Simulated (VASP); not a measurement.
# TiC3 (I4/mmm) in VASP: notebook, part 2 of 2

VASP 6.6.1. Earlier steps stand in the parts before.

## Step 3: Relaxation of cell and atoms, PBE

This run uses another cell than the first one, of 9.35 Å³/atom.

Input file INCAR:

```
SYSTEM = TiC3
PREC     = Accurate       ! precision mode
ENCUT    = 600            ! plane-wave cutoff, eV
EDIFF    = 1E-6           ! SCF threshold, eV
ISMEAR   = 0              ! smearing method
SIGMA    = 0.1            ! smearing width, eV
LREAL    = .FALSE.        ! projectors in reciprocal space
LASPH    = .TRUE.         ! aspherical terms in the spheres
NELM     = 60             ! most SCF steps
ALGO     = Normal         ! electronic algorithm
ISIF     = 3              ! what is computed and relaxed
LWAVE    = .FALSE.        ! write WAVECAR
LCHARG   = .FALSE.        ! write CHGCAR
GGA      = PE             ! functional
IBRION   = 2              ! ionic algorithm
NSW      = 90             ! ionic steps
EDIFFG   = -0.04          ! ionic threshold
```

Input file KPOINTS:

```
regular mesh
0
G
  8 8 8
  0 0 0
```

Input file POSCAR:

```
TiC3
1.0
   -1.6115563950      1.6115563950      3.5998402589
    1.6115563950     -1.6115563950      3.5998402589
    1.6115563950      1.6115563950     -3.5998402589
Ti C
1 3
Direct
    0.0000000000      0.0000000000      0.0000000000
    0.5000000000      0.5000000000      0.0000000000
    0.2500000000      0.7500000000      0.5000000000
    0.7500000000      0.2500000000      0.5000000000
```

Potentials or basis: VASP PAW PBE potentials, release 64 (Ti_sv, C).

Launch:

```
$ cat potpaw_PBE.64/Ti_sv/POTCAR potpaw_PBE.64/C/POTCAR > POTCAR
$ mpirun -np 1 vasp_std > vasp.out
```

OUTCAR:

```text
SYSTEM = TiC3
   PREC = Accurate
   ENCUT = 600
   EDIFF = 1E-6
   ISMEAR = 0
   LREAL = .FALSE.
   LASPH = .TRUE.
   NELM = 60
   ISIF = 3
   GGA = PE
   IBRION = 2
   NSW = 90
   EDIFFG = -0.04

 ion  position               nearest neighbor table
   1  0.000  0.000  0.000-   2 2.28   2 2.28   2 2.28   2 2.28   4 2.42   3 2.42   4 2.42   3 2.42
                             4 2.42   4 2.42   3 2.42   3 2.42
   2  0.500  0.500  0.000-   1 2.28   1 2.28   1 2.28   1 2.28
   3  0.250  0.750  0.500-   1 2.42   1 2.42   1 2.42   1 2.42
   4  0.750  0.250  0.500-   1 2.42   1 2.42   1 2.42   1 2.42

  LATTYP: Found a body centered tetragonal cell.
 ALAT       =     3.2231127900
 C/A-ratio  =     2.2337662337

  Lattice vectors:

 A1 = (  -1.6115563950,   1.6115563950,   3.5998402589)
 A2 = (   1.6115563950,  -1.6115563950,   3.5998402589)
 A3 = (   1.6115563950,   1.6115563950,  -3.5998402589)

Analysis of symmetry for initial positions (statically):
=====================================================================
 Subroutine PRICEL returns:
 Original cell was already a primitive cell.

 Routine SETGRP: Setting up the symmetry group for a
 body centered tetragonal supercell.

[... 175 lines left out ...]

  FORCE on cell =-STRESS in cart. coord.  units (eV):
  Direction    XX          YY          ZZ          XY          YZ          ZX
  --------------------------------------------------------------------------------------
  -------------------------------------------------------------------------------------
  Total       -7.1811540     -7.1811540     -0.5562272      0.0000000      0.0000000     -0.0000000
  in kB     -307.6596799   -307.6596799    -23.8302477      0.0000000      0.0000000     -0.0000000
  external PRESSURE =    -213.0498692 kB  Pullay stress =       0.0000000 kB
[... 63 lines left out ...]
--------------------------------------- Ionic step        3  -------------------------------------------

 number of electron      24.0000001 magnetization

 E-fermi :  10.1583     XC(G=0): -13.2114

 val. band max:       10.1550645810   @ k =   0.3750   0.3750   0.1250
 cond. band min:      10.1658535667   @ k =  -0.2500   0.3750   0.2500
 fundamental gap:      0.0107889856
 Fermi energy:        10.1582730652

 k-point     1 :       0.0000    0.0000    0.0000
  band No.  band energies     occupation
      1     -46.6654      2.00000
      2     -23.0118      2.00000
      3     -22.8322      2.00000
      4     -22.8322      2.00000
      5      -6.6149      2.00000
      6       1.1572      2.00000
[... 636 lines left out ...]
--------------------------------------- Ionic step        8  -------------------------------------------

 number of electron      24.0000002 magnetization

 Free energy of the ion-electron system (eV)
  ---------------------------------------------------
  ext. energy  EPLUGINS =         0.00000000
  ---------------------------------------------------
  free energy    TOTEN  =       -28.52433294 eV

  energy without entropy =      -28.51940321  energy(sigma->0) =      -28.52186808

 E-fermi :   9.4260     XC(G=0): -12.9477

 val. band max:        9.3997782525   @ k =   0.5000   0.5000   0.3750
 cond. band min:       9.4360367110   @ k =   0.2500   0.2500   0.0000
 fundamental gap:      0.0362584585
 Fermi energy:         9.4260345950

 k-point     1 :       0.0000    0.0000    0.0000
  band No.  band energies     occupation
      1     -47.4209      2.00000
      2     -23.8072      2.00000
      3     -23.5187      2.00000
      4     -23.5187      2.00000
      5      -6.8507      2.00000
      6      -0.3214      2.00000
[... 478 lines left out ...]
  FREE ENERGIE OF THE ION-ELECTRON SYSTEM (eV)
  ---------------------------------------------------
  free  energy   TOTEN  =       -28.5243329388 eV

  energy  without entropy=      -28.5194032130  energy(sigma->0) =      -28.52186808

 reached required accuracy - stopping structural energy minimisation
```

OSZICAR:

```text
N       E                     dE             d eps       ncg     rms          rms(c)
DAV:   1     0.197698042762E+03    0.19770E+03   -0.13472E+04  1888   0.182E+03
DAV:   2    -0.117179743956E+02   -0.20942E+03   -0.20739E+03  1984   0.437E+02
DAV:   3    -0.311387785263E+02   -0.19421E+02   -0.19048E+02  3272   0.108E+02
[... 85 lines left out ...]
DAV:   3    -0.285246696568E+02    0.81017E-03   -0.38614E-03  2800   0.507E-01    0.123E-01
DAV:   4    -0.285243491741E+02    0.32048E-03   -0.11290E-03  2896   0.345E-01    0.455E-02
DAV:   5    -0.285243341878E+02    0.14986E-04   -0.13274E-04  2552   0.105E-01    0.205E-02
DAV:   6    -0.285243333111E+02    0.87665E-06   -0.10535E-05  2640   0.355E-02    0.501E-03
DAV:   7    -0.285243329388E+02    0.37231E-06   -0.13057E-06  1232   0.100E-02
   8 F= -.28524333E+02 E0= -.28521868E+02  d E =-.120288E-02
```

CONTCAR:

```text
TiC3
   1.00000000000000
    -1.4653541262536334    1.4653541262536334    3.8762647124315333
     1.4653541262536334   -1.4653541262536334    3.8762647124315333
     1.4653541262536334    1.4653541262536334   -3.8762647124315333
  Ti              C
     1     3
Direct
     0.0000000000000000    0.0000000000000000    0.0000000000000000
     0.5000000000000000    0.5000000000000000    0.0000000000000000
     0.2500000000000000    0.7500000000000000    0.5000000000000000
     0.7500000000000000    0.2500000000000000    0.5000000000000000

  0.00000000E+00  0.00000000E+00  0.00000000E+00
  0.00000000E+00  0.00000000E+00  0.00000000E+00
  0.00000000E+00  0.00000000E+00  0.00000000E+00
  0.00000000E+00  0.00000000E+00  0.00000000E+00
```

Run time: 6.1 min. Hardware: 1 thread of Intel Xeon Platinum 8259CL at 2.50GHz (Skylake/Cascade Lake), shared host; peak memory 0.23 GiB.

Results:

```
Free energy                           : -28.5243 eV
Relaxed volume                        : 8.32 Å³/atom
Relaxed cell                          : a = 4.395 Å, b = 4.395 Å, c = 4.395 Å, α = 141.05°, β = 141.05°, γ = 56.26°
Space group after relaxing (to 0.1 Å) : I4/mmm (No. 139)
Energy gained by relaxing             : 205.6 meV/atom
Ionic steps                           : 8
Pressure after relaxing               : 0.0 GPa
Band gap on the k mesh                : zero (bands 12 and 13 overlap by 1.98 eV)
```

Step by step:
```tsv
step	energy change (eV)	largest force (eV/Å)	pressure (GPa)	volume (Å³)
1	0.0000	0.0000	-21.30	37.40
2	-0.5670	0.0000	14.27	30.99
3	-0.5823	0.0000	7.85	31.77
4	-0.7888	0.0000	7.59	32.08
5	-0.7939	0.0000	7.93	32.11
6	-0.8101	0.0000	-4.55	34.01
7	-0.8212	0.0000	-0.01	33.25
8	-0.8224	0.0000	0.04	33.29
```

Final structure:
```
Ti C
1.0
    -1.46535    1.46535    3.87626
     1.46535   -1.46535    3.87626
     1.46535    1.46535   -3.87626
Ti C
1 3
Cartesian
  0.0000 0.0000 0.0000
  0.0000 0.0000 3.8763
  1.4654 0.0000 1.9381
  0.0000 1.4654 1.9381
```

Levels at points of the mesh, in eV from the Fermi level:
```tsv
k point	band 8	band 9	band 10	band 11	band 12	band 13	band 14	band 15	band 16
(0.00, 0.00, 0.00)	-3.81	-3.81	-3.26	-2.68	0.10	0.10	1.98	3.27	3.27
(0.50, 0.00, 0.00)	-6.69	-3.84	-3.21	-0.56	-0.27	0.34	1.56	2.47	2.68
(0.50, 0.50, 0.00)	-7.28	-6.24	-4.47	-3.59	-0.91	0.63	2.46	2.75	3.12
(0.50, 0.50, 0.50)	-3.59	-3.59	-3.08	0.80	1.21	1.21	1.44	1.44	2.02
```

## Step 4: Single point, PBE

This run uses another cell than the first one, of 8.36 Å³/atom.

Input file INCAR:

```
PREC = Accurate ; ENCUT = 520
EDIFF = 1E-6 ; ISMEAR = 0
SIGMA = 0.1 ; LREAL = False
LASPH = True ; NELM = 60
ALGO = Normal ; ISIF = 2
LWAVE = False ; LCHARG = False
GGA = PE ; NBANDS = 20
```

Input file KPOINTS:

```
Automatic mesh
0
Gamma
  22 22 22
```

Input file POSCAR:

```
TiC3
1.0
   -1.4563870965      1.4563870965      3.9416752954
    1.4563870965     -1.4563870965      3.9416752954
    1.4563870965      1.4563870965     -3.9416752954
Ti C
1 3
Direct
    0.0000000000      0.0000000000      0.0000000000
    0.5000000000      0.5000000000      0.0000000000
    0.2500000000      0.7500000000      0.5000000000
    0.7500000000      0.2500000000      0.5000000000
```

Launch:

```
$ cat potpaw_PBE.64/Ti_sv/POTCAR potpaw_PBE.64/C/POTCAR > POTCAR
$ mpirun -np 1 vasp_std > vasp.out
```

Wall time 22 min (1 thread of Intel Xeon Platinum 8259CL at 2.50GHz (Skylake/Cascade Lake), shared host); peak memory 0.61 GiB.

It converged, with:

- Free energy: -28.5195 eV
- Pressure: 0.1 GPa
- Band gap on the k mesh: zero (bands 12 and 13 overlap by 2.93 eV)

Stress tensor (GPa, compression positive):
```
0.21 0.00 0.00
0.00 0.21 0.00
0.00 0.00 0.03
```

Levels at points of the mesh, in eV from the Fermi level:
```csv
k point,band 8,band 9,band 10,band 11,band 12,band 13,band 14,band 15,band 16,band 17
"(0.00, 0.00, 0.00)",-3.72,-3.72,-3.06,-2.54,0.25,0.25,2.05,3.18,3.18,3.53
"(0.50, 0.00, 0.00)",-6.62,-3.78,-3.34,-0.63,-0.16,0.42,1.67,2.63,2.67,3.44
"(0.50, 0.50, 0.00)",-7.28,-6.34,-4.31,-3.52,-0.95,0.55,2.31,2.70,2.96,3.62
"(0.50, 0.50, 0.50)",-3.50,-3.50,-3.29,0.66,0.69,1.22,1.22,1.53,1.53,2.08
```

## Step 5: Overview

| task | cell | k mesh | cutoff (eV) | gap on the mesh (eV) | pressure (GPa) |
| --- | --- | --- | --- | --- | --- |
| single point | a = 4.396 Å, angles 141.1, 141.1, 56.3°, 4 atoms | 8 × 8 × 8 | 520 | none | 0.0 |
| relaxation of cell and atoms | relaxed from a = 4.261 Å, angles 135.6, 135.6, 64.7°, 4 atoms | 8 × 8 × 8 | 600 | none | 0.0 |
| single point | a = 4.447 Å, angles 141.8, 141.8, 55.2°, 4 atoms | 22 × 22 × 22 | 520 | none | 0.1 |

Alike in all rows: level PBE; potentials or basis VASP PAW PBE potentials, release 64 (Ti_sv, C); no spin polarisation; smearing gaussian 0.1 eV.

Absolute energies hang on the potentials; compare differences alone.

The gap in the log of VASP goes by the Fermi energy; the results here count the filled bands.